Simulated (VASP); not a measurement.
# MgCd3O2 (P3m1) in VASP: single point with PBE

Aim: the single point of MgCd3O2 with PBE.

Everything below comes from runs of VASP 6.6.1. Logs are shortened: lines on timing, memory, paths and dates and some standing lists are left out, and cuts for length are marked.

**1. The cell of the first run**

It takes space group P3m1 (No. 156, trigonal). Conventional cell: a = 3.298 Å, b = 3.298 Å, c = 10.622 Å, α = 90.00°, β = 90.00°, γ = 120.00°. Mg (site symmetry 3m) has 3 O at 2.06 Å within 2.7 Å. Within 3.0 Å of Cd (site symmetry 3m) lie 6 O at 2.26 to 2.63 Å. Within 3.3 Å of Cd (site symmetry 3m) lie 3 O at 2.54 Å and 9 Cd at 3.15 to 3.30 Å. Cd (site symmetry 3m) has 9 Cd at 3.15 to 3.30 Å and 3 Mg at 3.23 Å and 3 O at 3.90 Å within 4.1 Å. O (site symmetry 3m) has 3 Mg at 2.06 Å and 3 Cd at 2.63 Å within 2.7 Å. Within 3.0 Å of O (site symmetry 3m) lie 6 Cd at 2.26 to 2.54 Å.

**2. Single point, PBE**

Input file INCAR:

```
PREC = Accurate
ENCUT = 600
EDIFF = 1E-6
ISMEAR = 0
SIGMA = 0.2
LREAL = False
LASPH = True
NELM = 120
ALGO = Normal
ISIF = 2
LWAVE = False
LCHARG = False
GGA = PE
NBANDS = 34
GGA_COMPAT = False
```

Input file KPOINTS:

```
Automatic mesh
0
Gamma
  6 6 2
```

Input file POSCAR:

```
MgCd3O2
1.0
    3.2984884676      0.0000000000      0.0000000000
   -1.6492442338      2.8565748070      0.0000000000
    0.0000000000      0.0000000000     10.6222895786
Mg Cd O
1 3 2
Direct
    0.0000000000      0.0000000000     -0.0058042249
    0.6666666667      0.3333333333      0.2393632180
    0.3333333333      0.6666666667      0.5115767793
    0.6666666667      0.3333333333      0.7480965739
    0.3333333333      0.6666666667      0.0679833009
    0.0000000000      0.0000000000      0.3537843527
```

Potentials or basis: VASP PAW PBE potentials, release 64 (Mg, Cd, O).

Run with:

```sh
cat potpaw_PBE.64/Mg/POTCAR potpaw_PBE.64/Cd/POTCAR potpaw_PBE.64/O/POTCAR > POTCAR
mpirun -np 1 vasp_std > vasp.out
```

OUTCAR:

```text
PREC = Accurate
   ENCUT = 600
   EDIFF = 1E-6
   ISMEAR = 0
   LREAL = False
   LASPH = True
   NELM = 120
   ISIF = 2
   GGA = PE

 ion  position               nearest neighbor table
   1  0.000  0.000  0.994-   5 2.06   5 2.06   5 2.06   2 3.23   2 3.23   2 3.23   4 3.23   4 3.23
                             4 3.23
   2  0.667  0.333  0.239-   6 2.26   6 2.26   6 2.26   5 2.63   5 2.63   5 2.63   1 3.23   1 3.23
                             1 3.23   3 3.46   3 3.46   3 3.46
   3  0.333  0.667  0.512-   6 2.54   6 2.54   6 2.54   4 3.15   4 3.15   4 3.15   2 3.46   2 3.46
                             2 3.46
   4  0.667  0.333  0.748-   3 3.15   3 3.15   3 3.15   1 3.23   1 3.23   1 3.23
   5  0.333  0.667  0.068-   1 2.06   1 2.06   1 2.06   2 2.63   2 2.63   2 2.63
   6  0.000  0.000  0.354-   2 2.26   2 2.26   2 2.26   3 2.54   3 2.54   3 2.54

  LATTYP: Found a hexagonal cell.
 ALAT       =     3.2984884676
 C/A-ratio  =     3.2203506797

  Lattice vectors:

 A1 = (   3.2984884676,   0.0000000000,   0.0000000000)
 A2 = (  -1.6492442338,   2.8565748070,   0.0000000000)
 A3 = (   0.0000000000,   0.0000000000,  10.6222895786)

Analysis of symmetry for initial positions (statically):
=====================================================================
 Subroutine PRICEL returns:
 Original cell was already a primitive cell.

 Routine SETGRP: Setting up the symmetry group for a
 hexagonal supercell.

 Subroutine GETGRP returns: Found  6 space group operations
 (whereof  6 operations were pure point group operations)
 out of a pool of 24 trial point group operations.

The static configuration has the point symmetry C_3v.

Analysis of symmetry for dynamics (positions and initial velocities):
=====================================================================
 Subroutine PRICEL returns:
 Original cell was already a primitive cell.

 Routine SETGRP: Setting up the symmetry group for a
 hexagonal supercell.

 Subroutine GETGRP returns: Found  6 space group operations
 (whereof  6 operations were pure point group operations)
 out of a pool of 24 trial point group operations.

The dynamic configuration has the point symmetry C_3v.

 Subroutine INISYM returns: Found  6 space group operations
 (whereof  6 operations are pure point group operations),
 and found     1 'primitive' translations

----------------------------------------------------------------------------------------

                                     Primitive cell

  volume of cell :     100.0872

  direct lattice vectors                    reciprocal lattice vectors
     3.298488468  0.000000000  0.000000000     0.303169167  0.175034800  0.000000000
    -1.649244234  2.856574807  0.000000000     0.000000000  0.350069600  0.000000000
     0.000000000  0.000000000 10.622289579     0.000000000  0.000000000  0.094141662

  length of vectors
     3.298488468  3.298488468 10.622289579     0.350069600  0.350069600  0.094141662

  position of ions in fractional coordinates (direct lattice)
     0.000000000  0.000000000  0.994195775
     0.666666667  0.333333333  0.239363218
     0.333333333  0.666666667  0.511576779
     0.666666667  0.333333333  0.748096574
     0.333333333  0.666666667  0.067983301
     0.000000000  0.000000000  0.353784353

  ion indices of the primitive-cell ions
   primitive index   ion index
                 1           1
                 2           2
                 3           3
                 4           4
                 5           5
                 6           6

----------------------------------------------------------------------------------------

 KPOINTS: Automatic mesh

Automatic generation of k-mesh.
 Grid dimensions read from file:
 generate k-points for:    6    6    2

 Generating k-lattice:

  Cartesian coordinates                     Fractional coordinates (reciprocal lattice)
     0.050528194  0.029172467  0.000000000     0.166666667  0.000000000  0.000000000
     0.000000000  0.058344933  0.000000000     0.000000000  0.166666667  0.000000000
     0.000000000  0.000000000  0.047070831     0.000000000  0.000000000  0.500000000

  Length of vectors
     0.058344933  0.058344933  0.047070831

  Shift w.r.t. Gamma in fractional coordinates (k-lattice)
     0.000000000  0.000000000  0.000000000

 Subroutine IBZKPT returns following result:
 ===========================================

 Found     14 irreducible k-points:

 Following reciprocal coordinates:
            Coordinates               Weight
  0.000000  0.000000  0.000000      1.000000
  0.166667  0.000000  0.000000      6.000000
  0.333333  0.000000  0.000000      6.000000
  0.500000 -0.000000  0.000000      3.000000
  0.166667  0.166667  0.000000      6.000000
  0.333333  0.166667  0.000000     12.000000
  0.333333  0.333333  0.000000      2.000000
  0.000000  0.000000  0.500000      1.000000
  0.166667  0.000000  0.500000      6.000000
  0.333333  0.000000  0.500000      6.000000
  0.500000 -0.000000  0.500000      3.000000
  0.166667  0.166667  0.500000      6.000000
  0.333333  0.166667  0.500000     12.000000
  0.333333  0.333333  0.500000      2.000000
   k-points           NKPTS =     14   k-points in BZ     NKDIM =     14   number of bands    NBANDS=     34
   number of dos      NEDOS =    301   number of ions     NIONS =      6
   total plane-waves  NPLWV =  70560
   dimension x,y,z NGX =    28 NGY =   28 NGZ =   90
   dimension x,y,z NGXF=    56 NGYF=   56 NGZF=  180
   ions per type =               1   3   2
   NGX,Y,Z   is equivalent  to a cutoff of  14.11, 14.11, 14.09 a.u.
   NGXF,Y,Z  is equivalent  to a cutoff of  28.22, 28.22, 28.17 a.u.
 SYSTEM =  unknown system
   PREC   = accura    normal or accurate (medium, high low for compatibility)
   ISTART =      0    job   : 0-new  1-cont  2-samecut
   ICHARG =      2    charge: 1-file 2-atom 10-const
   ISPIN  =      1    spin polarized calculation?
   LNONCOLLINEAR =      F non collinear calculations
   LSORBIT =      F    spin-orbit coupling
   LASPH  =      T    aspherical Exc in radial PAW
   ENCUT  =  600.0 eV  44.10 Ry    6.64 a.u.   6.59  6.59 21.22*2*pi/ulx,y,z
   NELM   =    120;   NELMIN=  2; NELMDL= -5     # of ELM steps
   EDIFF  = 0.1E-05   stopping-criterion for ELM
   LREAL  =      F    real-space projection
[... 7 lines left out ...]
   TEBEG  =    0.0;   TEEND  =   0.0 temperature during run
   PSTRESS=    0.0 pullay stress
   NELECT =      50.0000    total number of electrons
   NUPDOWN=      -1.0000    fix difference up-down
   EMIN   =  10.00;   EMAX   =-10.00  energy-range for DOS
   EFERMI =   0.00;   METHOD = LEGACY
   ISMEAR =     0;   SIGMA  =   0.20  broadening in eV -4-tet -1-fermi 0-gaus
   EFERMI_NEDOS =   21; number of points for ismear=-14 and -15
   IALGO  =     38    algorithm
   IMIX   =      4    mixing-type and parameters
     AMIX     =   0.40;   BMIX     =  1.00
     AMIX_MAG =   1.60;   BMIX_MAG =  1.00
  volume/ion in A,a.u.               =      16.68       112.57
  Fermi-wavevector in a.u.,A,eV,Ry     =   1.298988  2.454732 22.958073  1.687371
  Thomas-Fermi vector in A             =   2.430281
   LORBIT       =      0    0 simple, 1 ext, 2 COOP (PROOUT), +10 PAW based schemes
   GGA     = PE    functional components
   LHFCALC =     F    Hartree Fock is set to
   AEXX    =    0.0000 exact exchange contribution
   IVDW    =     0    specifies the selected vdW correction
   LEPSILON=     F    determine dielectric tensor
   LRPA    =     F    only Hartree local field effects (RPA)
 non-spin polarized calculation
 Gauss-broadening in eV      SIGMA  =   0.20
  energy-cutoff  :      600.00
  volume of cell :      100.09
 maximum number of plane-waves:      3402
 NGX is ok and might be reduce to    28

 number of electron      50.0000007 magnetization

 Free energy of the ion-electron system (eV)
  ---------------------------------------------------
  ext. energy  EPLUGINS =         0.00000000
  ---------------------------------------------------
  free energy    TOTEN  =       -19.26160665 eV

  energy without entropy =      -19.22364128  energy(sigma->0) =      -19.24262397

 E-fermi :   3.0996     XC(G=0): -10.5645

 val. band max:        3.0541630659   @ k =   0.3333   0.1667   0.5000
 cond. band min:       3.3654193884   @ k =   0.5000  -0.0000   0.0000
 fundamental gap:      0.3112563226
 Fermi energy:         3.0995803215

 k-point     1 :       0.0000    0.0000    0.0000
  band No.  band energies     occupation
      1     -15.8454      2.00000
      2     -15.4608      2.00000
      3      -6.1678      2.00000
      4      -5.9813      2.00000
      5      -5.9120      2.00000
      6      -5.9120      2.00000
[... 26 lines left out ...]
     33      14.8823      0.00000
     34      14.8991      0.00000

 k-point     2 :       0.1667    0.0000    0.0000
  band No.  band energies     occupation
      1     -15.7319      2.00000
      2     -15.3913      2.00000
      3      -6.0471      2.00000
      4      -5.9562      2.00000
      5      -5.8883      2.00000
      6      -5.8334      2.00000
[... 26 lines left out ...]
     33      12.1874      0.00000
     34      12.2953      0.00000

 k-point     3 :       0.3333    0.0000    0.0000
  band No.  band energies     occupation
      1     -15.5030      2.00000
      2     -15.2419      2.00000
      3      -6.1283      2.00000
      4      -6.1086      2.00000
      5      -5.9918      2.00000
      6      -5.9046      2.00000
[... 26 lines left out ...]
     33      10.5020      0.00000
     34      11.4552      0.00000

 k-point     4 :       0.5000   -0.0000    0.0000
  band No.  band energies     occupation
      1     -15.3914      2.00000
      2     -15.1572      2.00000
      3      -6.2198      2.00000
      4      -6.1897      2.00000
      5      -6.1135      2.00000
      6      -5.9673      2.00000
[... 26 lines left out ...]
     33       9.8457      0.00000
     34      10.7919      0.00000

 k-point     5 :       0.1667    0.1667    0.0000
  band No.  band energies     occupation
      1     -15.5601      2.00000
      2     -15.2817      2.00000
      3      -6.0023      2.00000
      4      -5.9391      2.00000
      5      -5.9002      2.00000
      6      -5.8778      2.00000
[... 251 lines left out ...]
 k-point    12 :       0.1667    0.1667    0.5000
  band No.  band energies     occupation
      1     -15.5601      2.00000
      2     -15.2817      2.00000
      3      -5.9943      2.00000
      4      -5.9408      2.00000
      5      -5.9002      2.00000
      6      -5.8809      2.00000
[... 26 lines left out ...]
     33      10.3131      0.00000
     34      10.6907      0.00000

 k-point    13 :       0.3333    0.1667    0.5000
  band No.  band energies     occupation
      1     -15.3911      2.00000
      2     -15.1603      2.00000
      3      -6.0916      2.00000
      4      -6.0381      2.00000
      5      -6.0092      2.00000
      6      -5.9023      2.00000
[... 26 lines left out ...]
     33       9.7784      0.00000
     34      10.1701      0.00000

 k-point    14 :       0.3333    0.3333    0.5000
  band No.  band energies     occupation
      1     -15.3366      2.00000
      2     -15.1184      2.00000
      3      -6.0525      2.00000
      4      -5.9852      2.00000
      5      -5.9385      2.00000
      6      -5.7972      2.00000
[... 26 lines left out ...]
     33       8.2807      0.00000
     34       9.5629      0.00000

------------------------ aborting loop because EDIFF is reached ----------------------------------------

  FORCE on cell =-STRESS in cart. coord.  units (eV):
  Direction    XX          YY          ZZ          XY          YZ          ZX
  --------------------------------------------------------------------------------------
  -------------------------------------------------------------------------------------
  Total       -0.0139760     -0.0139760      0.0588482      0.0000000      0.0000000      0.0000000
  in kB       -0.2237252     -0.2237252      0.9420301      0.0000000      0.0000000      0.0000000
  external PRESSURE =       0.1648599 kB  Pullay stress =       0.0000000 kB

 VOLUME and BASIS-vectors are now :
 -----------------------------------------------------------------------------
  energy-cutoff  :      600.00
  volume of cell :      100.09
      direct lattice vectors                 reciprocal lattice vectors
     3.298488468  0.000000000  0.000000000     0.303169167  0.175034800  0.000000000
    -1.649244234  2.856574807  0.000000000     0.000000000  0.350069600  0.000000000
     0.000000000  0.000000000 10.622289579     0.000000000  0.000000000  0.094141662

 POSITION                                       TOTAL-FORCE (eV/Angst)
 -----------------------------------------------------------------------------------
      0.00000      0.00000     10.56064         0.000000     -0.000000      0.017658
      1.64924      0.95219      2.54259         0.000000     -0.000000     -0.081372
     -0.00000      1.90438      5.43412         0.000000     -0.000000     -0.009784
      1.64924      0.95219      7.94650        -0.000000      0.000000      0.031388
     -0.00000      1.90438      0.72214         0.000000     -0.000000     -0.054550
      0.00000      0.00000      3.75800         0.000000      0.000000      0.096660
 -----------------------------------------------------------------------------------
    total drift:                                0.000000     -0.000000     -0.002405

  FREE ENERGIE OF THE ION-ELECTRON SYSTEM (eV)
  ---------------------------------------------------
  free  energy   TOTEN  =       -19.2616066548 eV

  energy  without entropy=      -19.2236412818  energy(sigma->0) =      -19.24262397
```

It took 64 s on 1 thread of Intel Xeon 8481C, shared host; peak memory 0.27 GiB.

What came out:

```yaml
Free_energy: -19.2616 eV
Pressure: 0.0 GPa
Largest_force: 0.097 eV/Å
Band_gap_on_the_k_mesh: zero (bands 25 and 26 overlap by 1.58 eV)
```

Forces on the atoms (eV/Å):
```
Mg   0.000  0.000  0.018
Cd   0.000  0.000 -0.081
Cd   0.000  0.000 -0.010
Cd   0.000  0.000  0.031
O    0.000  0.000 -0.055
O    0.000  0.000  0.097
```

Stress tensor (GPa, compression positive):
```
-0.02  0.00  0.00
 0.00 -0.02  0.00
 0.00  0.00  0.09
```

Levels at points of the mesh, in eV from the Fermi level:
```csv
k point,band 21,band 22,band 23,band 24,band 25,band 26,band 27,band 28,band 29,band 30
"(0.00, 0.00, 0.00)",-3.52,-3.52,-2.42,-2.20,-2.20,-1.62,2.07,2.85,7.51,7.92
"(0.50, 0.00, 0.00)",-3.98,-3.42,-2.66,-1.78,-1.48,0.27,1.16,3.11,3.55,4.22
"(0.00, 0.00, 0.50)",-3.86,-3.52,-3.52,-2.20,-2.20,-0.09,0.51,4.34,5.50,10.53
"(0.50, 0.00, 0.50)",-3.98,-3.44,-2.66,-1.86,-1.57,0.58,1.32,2.51,3.30,4.93
```

Caveat: the k points lie up to 0.37 Å⁻¹ apart, too coarse for converged energies and pressures of a metal.

The gap in the log of VASP goes by the Fermi energy; the results here count the filled bands.